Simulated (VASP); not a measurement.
# Si3N4 (P6_3/m) in VASP: single point with PBE

Aim: the single point of Si3N4 with PBE.

Program: VASP 6.6.1. These are calculated values, not measurements. Logs are shortened: lines on timing, memory, paths and dates and some standing lists are left out, and cuts for length are marked.

### 1 The cell of the first run

The structure is hexagonal, space group P6_3/m (No. 176). The conventional cell has a = 7.558 Å, b = 7.558 Å, c = 2.885 Å, α = 90.00°, β = 90.00°, γ = 120.00°. Within 2.3 Å of Si (site symmetry m) lie 4 N at 1.72 to 1.73 Å. Within 2.3 Å of N (site symmetry m) lie 3 Si at 1.72 to 1.73 Å. Within 2.3 Å of N (site symmetry -6) lie 3 Si at 1.72 Å.

### 2 Single point, PBE

Contents of INCAR:

```
SYSTEM = Si3N4
  ALGO = Normal
  EDIFF = 1E-7
  ENCUT = 520
  GGA = PE
  ISIF = 2
  ISMEAR = -1
  LASPH = .True.
  LCHARG = .True.
  LELF = .True.
  LREAL = .False.
  LVHAR = .True.
  LWAVE = .False.
  NBANDS = 45
  NELM = 100
  PREC = Accurate
  SIGMA = 0.02
```

Contents of KPOINTS:

```
k-points
0
Gamma
  4 4 10
  0 0 0
```

Contents of POSCAR:

```
Si3N4
1.0
    7.5585000000      0.0000000000      0.0000000000
   -3.7792500000      6.5458530145      0.0000000000
    0.0000000000      0.0000000000      2.8855000000
Si N
6 8
Direct
    0.1726811539      0.7663856713      0.2500000000
    0.4062954826      0.1726811539      0.7500000000
    0.2336143287      0.4062954826      0.2500000000
    0.8273188461      0.2336143287      0.7500000000
    0.5937045174      0.8273188461      0.2500000000
    0.7663856713      0.5937045174      0.7500000000
    0.3294098347      0.0283722697      0.2500000000
    0.3010375650      0.3294098347      0.7500000000
    0.9716277303      0.3010375650      0.2500000000
    0.6705901653      0.9716277303      0.7500000000
    0.6989624350      0.6705901653      0.2500000000
    0.0283722697      0.6989624350      0.7500000000
    0.3333333333      0.6666666667      0.2500000000
    0.6666666667      0.3333333333      0.7500000000
```

Potentials or basis: VASP PAW PBE potentials, release 64 (Si, N).

Launch:

```
$ cat potpaw_PBE.64/Si/POTCAR potpaw_PBE.64/N/POTCAR > POTCAR
$ mpirun -np 1 vasp_std > vasp.out
```

OUTCAR:

```text
SYSTEM = Si3N4
   EDIFF = 1E-7
   ENCUT = 520
   GGA = PE
   ISIF = 2
   ISMEAR = -1
   LASPH = .True.
   LREAL = .False.
   NELM = 100
   PREC = Accurate

 ion  position               nearest neighbor table
   1  0.173  0.766  0.250-  13 1.72  12 1.72  12 1.72   7 1.73   3 2.98   5 2.98   2 3.03   2 3.03
                             6 3.03   6 3.03
   2  0.406  0.173  0.750-  14 1.72   7 1.72   7 1.72   8 1.73   6 2.98   4 2.98   1 3.03   1 3.03
                             3 3.03   3 3.03
   3  0.234  0.406  0.250-  13 1.72   8 1.72   8 1.72   9 1.73   5 2.98   1 2.98   2 3.03   2 3.03
                             4 3.03   4 3.03
   4  0.827  0.234  0.750-  14 1.72   9 1.72   9 1.72  10 1.73   6 2.98   2 2.98   5 3.03   5 3.03
                             3 3.03   3 3.03
   5  0.594  0.827  0.250-  13 1.72  10 1.72  10 1.72  11 1.73   3 2.98   1 2.98   4 3.03   4 3.03
                             6 3.03   6 3.03
   6  0.766  0.594  0.750-  14 1.72  11 1.72  11 1.72  12 1.73   2 2.98   4 2.98   5 3.03   5 3.03
                             1 3.03   1 3.03
   7  0.329  0.028  0.250-   2 1.72   2 1.72   1 1.73
   8  0.301  0.329  0.750-   3 1.72   3 1.72   2 1.73
   9  0.972  0.301  0.250-   4 1.72   4 1.72   3 1.73
  10  0.671  0.972  0.750-   5 1.72   5 1.72   4 1.73
  11  0.699  0.671  0.250-   6 1.72   6 1.72   5 1.73
  12  0.028  0.699  0.750-   1 1.72   1 1.72   6 1.73
  13  0.333  0.667  0.250-   1 1.72   5 1.72   3 1.72
  14  0.667  0.333  0.750-   4 1.72   2 1.72   6 1.72

  LATTYP: Found a hexagonal cell.
 ALAT       =     7.5585000000
 C/A-ratio  =     0.3817556393

  Lattice vectors:

 A1 = (   7.5585000000,   0.0000000000,   0.0000000000)
 A2 = (  -3.7792500000,   6.5458530145,   0.0000000000)
 A3 = (   0.0000000000,   0.0000000000,   2.8855000000)

Analysis of symmetry for initial positions (statically):
=====================================================================
 Subroutine PRICEL returns:
 Original cell was already a primitive cell.

 Routine SETGRP: Setting up the symmetry group for a
 hexagonal supercell.

 Subroutine GETGRP returns: Found 12 space group operations
 (whereof  6 operations were pure point group operations)
 out of a pool of 24 trial point group operations.

The static configuration has the point symmetry S_6 .
 The point group associated with its full space group is C_6h.

Analysis of symmetry for dynamics (positions and initial velocities):
=====================================================================
 Subroutine PRICEL returns:
 Original cell was already a primitive cell.

 Routine SETGRP: Setting up the symmetry group for a
 hexagonal supercell.

 Subroutine GETGRP returns: Found 12 space group operations
 (whereof  6 operations were pure point group operations)
 out of a pool of 24 trial point group operations.

The dynamic configuration has the point symmetry S_6 .
 The point group associated with its full space group is C_6h.

 Subroutine INISYM returns: Found 12 space group operations
 (whereof  6 operations are pure point group operations),
 and found     1 'primitive' translations

----------------------------------------------------------------------------------------

                                     Primitive cell

  volume of cell :     142.7654

  direct lattice vectors                    reciprocal lattice vectors
     7.558500000  0.000000000  0.000000000     0.132301383  0.076384239  0.000000000
    -3.779250000  6.545853014  0.000000000     0.000000000  0.152768478  0.000000000
     0.000000000  0.000000000  2.885500000     0.000000000  0.000000000  0.346560388

  length of vectors
     7.558500000  7.558500000  2.885500000     0.152768478  0.152768478  0.346560388

  position of ions in fractional coordinates (direct lattice)
     0.172681154  0.766385671  0.250000000
     0.406295483  0.172681154  0.750000000
     0.233614329  0.406295483  0.250000000
     0.827318846  0.233614329  0.750000000
     0.593704517  0.827318846  0.250000000
     0.766385671  0.593704517  0.750000000
     0.329409835  0.028372270  0.250000000
     0.301037565  0.329409835  0.750000000
     0.971627730  0.301037565  0.250000000
     0.670590165  0.971627730  0.750000000
[... 31 lines left out ...]

  Cartesian coordinates                     Fractional coordinates (reciprocal lattice)
     0.033075346  0.019096060  0.000000000     0.250000000 -0.000000000  0.000000000
     0.000000000  0.038192119  0.000000000     0.000000000  0.250000000  0.000000000
     0.000000000  0.000000000  0.034656039     0.000000000  0.000000000  0.100000000

  Length of vectors
     0.038192119  0.038192119  0.034656039

  Shift w.r.t. Gamma in fractional coordinates (k-lattice)
     0.000000000  0.000000000  0.000000000

 Subroutine IBZKPT returns following result:
 ===========================================

 Found     24 irreducible k-points:

 Following reciprocal coordinates:
            Coordinates               Weight
  0.000000  0.000000  0.000000      1.000000
  0.250000 -0.000000  0.000000      6.000000
  0.500000 -0.000000  0.000000      3.000000
  0.250000  0.250000  0.000000      6.000000
  0.000000  0.000000  0.100000      2.000000
  0.250000 -0.000000  0.100000     12.000000
[... 16 lines left out ...]
  0.500000 -0.000000  0.500000      3.000000
  0.250000  0.250000  0.500000      6.000000
   k-points           NKPTS =     24   k-points in BZ     NKDIM =     24   number of bands    NBANDS=     45
   number of dos      NEDOS =    301   number of ions     NIONS =     14
   total plane-waves  NPLWV =  75264
   dimension x,y,z NGX =    56 NGY =   56 NGZ =   24
   dimension x,y,z NGXF=   112 NGYF=  112 NGZF=   48
   ions per type =               6   8
   NGX,Y,Z   is equivalent  to a cutoff of  12.32, 12.32, 13.83 a.u.
   NGXF,Y,Z  is equivalent  to a cutoff of  24.63, 24.63, 27.65 a.u.
 SYSTEM =  Si3N4
   PREC   = accura    normal or accurate (medium, high low for compatibility)
   ISTART =      0    job   : 0-new  1-cont  2-samecut
   ICHARG =      2    charge: 1-file 2-atom 10-const
   ISPIN  =      1    spin polarized calculation?
   LNONCOLLINEAR =      F non collinear calculations
   LSORBIT =      F    spin-orbit coupling
   LASPH  =      T    aspherical Exc in radial PAW
   ENCUT  =  520.0 eV  38.22 Ry    6.18 a.u.  14.05 14.05  5.37*2*pi/ulx,y,z
   NELM   =    100;   NELMIN=  2; NELMDL= -5     # of ELM steps
   EDIFF  = 0.1E-06   stopping-criterion for ELM
   LREAL  =      F    real-space projection
   EDIFFG = 0.1E-05   stopping-criterion for IOM
   NSW    =      0    number of steps for IOM
   IBRION =     -1    ionic relax: 0-MD 1-quasi-New 2-CG
   NFREE  =      0    steps in history (QN), initial steepest desc. (CG)
   ISIF   =      2    stress and relaxation
   ISYM   =      2    0-nonsym 1-usesym 2-fastsym
   POTIM  = 0.5000    time-step for ionic-motion
   TEBEG  =    0.0;   TEEND  =   0.0 temperature during run
   PSTRESS=    0.0 pullay stress
   NELECT =      64.0000    total number of electrons
   NUPDOWN=      -1.0000    fix difference up-down
   EMIN   =  10.00;   EMAX   =-10.00  energy-range for DOS
   EFERMI =   0.00;   METHOD = LEGACY
   ISMEAR =    -1;   SIGMA  =   0.02  broadening in eV -4-tet -1-fermi 0-gaus
   EFERMI_NEDOS =   21; number of points for ismear=-14 and -15
   IALGO  =     38    algorithm
   IMIX   =      4    mixing-type and parameters
     AMIX     =   0.40;   BMIX     =  1.00
     AMIX_MAG =   1.60;   BMIX_MAG =  1.00
  volume/ion in A,a.u.               =      10.20        68.82
  Fermi-wavevector in a.u.,A,eV,Ry     =   1.252931  2.367696 21.358919  1.569836
  Thomas-Fermi vector in A             =   2.386808
   LORBIT       =      0    0 simple, 1 ext, 2 COOP (PROOUT), +10 PAW based schemes
   GGA     = PE    functional components
   LHFCALC =     F    Hartree Fock is set to
   AEXX    =    0.0000 exact exchange contribution
   IVDW    =     0    specifies the selected vdW correction
   LEPSILON=     F    determine dielectric tensor
   LRPA    =     F    only Hartree local field effects (RPA)
 non-spin polarized calculation
  energy-cutoff  :      520.00
  volume of cell :      142.77
 maximum number of plane-waves:      3872
   NGX = 29   NGY = 29   NGZ = 11

 number of electron      63.9999994 magnetization

 Free energy of the ion-electron system (eV)
  ---------------------------------------------------
  ext. energy  EPLUGINS =         0.00000000
  ---------------------------------------------------
  free energy    TOTEN  =      -114.35670672 eV

  energy without entropy =     -114.35670672  energy(sigma->0) =     -114.35670672

 E-fermi :   7.3713     XC(G=0): -10.8958

 val. band max:        6.9673433679   @ k =   0.0000   0.0000   0.2000
 cond. band min:      11.3929874048   @ k =   0.0000   0.0000   0.0000
 fundamental gap:      4.4256440369
 Fermi energy:         7.3712668540

 k-point     1 :       0.0000    0.0000    0.0000
  band No.  band energies     occupation
      1     -11.3934      2.00000
      2      -9.8920      2.00000
      3      -9.8920      2.00000
      4      -9.2364      2.00000
      5      -9.1240      2.00000
      6      -9.1240      2.00000
[... 1117 lines left out ...]
     43      14.6764      0.00000
     44      14.6764      0.00000
 [bands above 44 left out]

------------------------ aborting loop because EDIFF is reached ----------------------------------------

  FORCE on cell =-STRESS in cart. coord.  units (eV):
  Direction    XX          YY          ZZ          XY          YZ          ZX
  --------------------------------------------------------------------------------------
  -------------------------------------------------------------------------------------
  Total        8.9417310      8.9417310      9.5790632      0.0000000     -0.0000000      0.0000000
  in kB      100.3481197    100.3481197    107.5005480      0.0000004     -0.0000000      0.0000000
  external PRESSURE =     102.7322625 kB  Pullay stress =       0.0000000 kB

 VOLUME and BASIS-vectors are now :
 -----------------------------------------------------------------------------
  energy-cutoff  :      520.00
  volume of cell :      142.77
      direct lattice vectors                 reciprocal lattice vectors
     7.558500000  0.000000000  0.000000000     0.132301383  0.076384239  0.000000000
    -3.779250000  6.545853014  0.000000000     0.000000000  0.152768478  0.000000000
     0.000000000  0.000000000  2.885500000     0.000000000  0.000000000  0.346560388

 POSITION                                       TOTAL-FORCE (eV/Angst)
 -----------------------------------------------------------------------------------
     -1.59115      5.01665      0.72137        -0.002198     -0.002972      0.000000
      2.41838      1.13035      2.16412         0.001475     -0.003390      0.000000
      0.23028      2.65955      0.72137         0.003673     -0.000417      0.000000
      5.37040      1.52921      2.16412         0.002198      0.002972      0.000000
      1.36087      5.41551      0.72137        -0.001475      0.003390      0.000000
      3.54897      3.88630      2.16412        -0.003673      0.000417      0.000000
      2.38262      0.18572      0.72137        -0.000986      0.006132      0.000000
      1.03047      2.15627      2.16412        -0.005803      0.002212     -0.000000
      6.20635      1.97055      0.72137        -0.004817     -0.003920      0.000000
      1.39663      6.36013      2.16412         0.000986     -0.006132      0.000000
      2.74878      4.38958      0.72137         0.005803     -0.002212     -0.000000
     -2.42710      4.57531      2.16412         0.004817      0.003920     -0.000000
     -0.00000      4.36390      0.72137         0.000000     -0.000000      0.000000
      3.77925      2.18195      2.16412         0.000000     -0.000000     -0.000000
 -----------------------------------------------------------------------------------
    total drift:                                0.000000     -0.000000      0.000000

  FREE ENERGIE OF THE ION-ELECTRON SYSTEM (eV)
  ---------------------------------------------------
  free  energy   TOTEN  =      -114.3567067212 eV

  energy  without entropy=     -114.3567067211  energy(sigma->0) =     -114.35670672
```

Run time: 3.3 min. Hardware: 1 thread of Intel Xeon Platinum 8488C (Sapphire Rapids), shared host; peak memory 0.31 GiB.

What came out:

```
Free energy            : -114.3567 eV
Pressure               : 10.3 GPa
Largest force          : 0.006 eV/Å
Band gap on the k mesh : 4.43 eV (least direct gap 4.61 eV)
```

Forces in eV/Å, atoms in the order of the input:
```
Si  -0.002 -0.003  0.000
Si   0.001 -0.003  0.000
Si   0.004  0.000  0.000
Si   0.002  0.003  0.000
Si  -0.001  0.003  0.000
Si  -0.004  0.000  0.000
N   -0.001  0.006  0.000
N   -0.006  0.002  0.000
N   -0.005 -0.004  0.000
N    0.001 -0.006  0.000
N    0.006 -0.002  0.000
N    0.005  0.004  0.000
N    0.000  0.000  0.000
N    0.000  0.000  0.000
```

Caveat: the cell stands under pressure. A k mesh can miss the band edges.
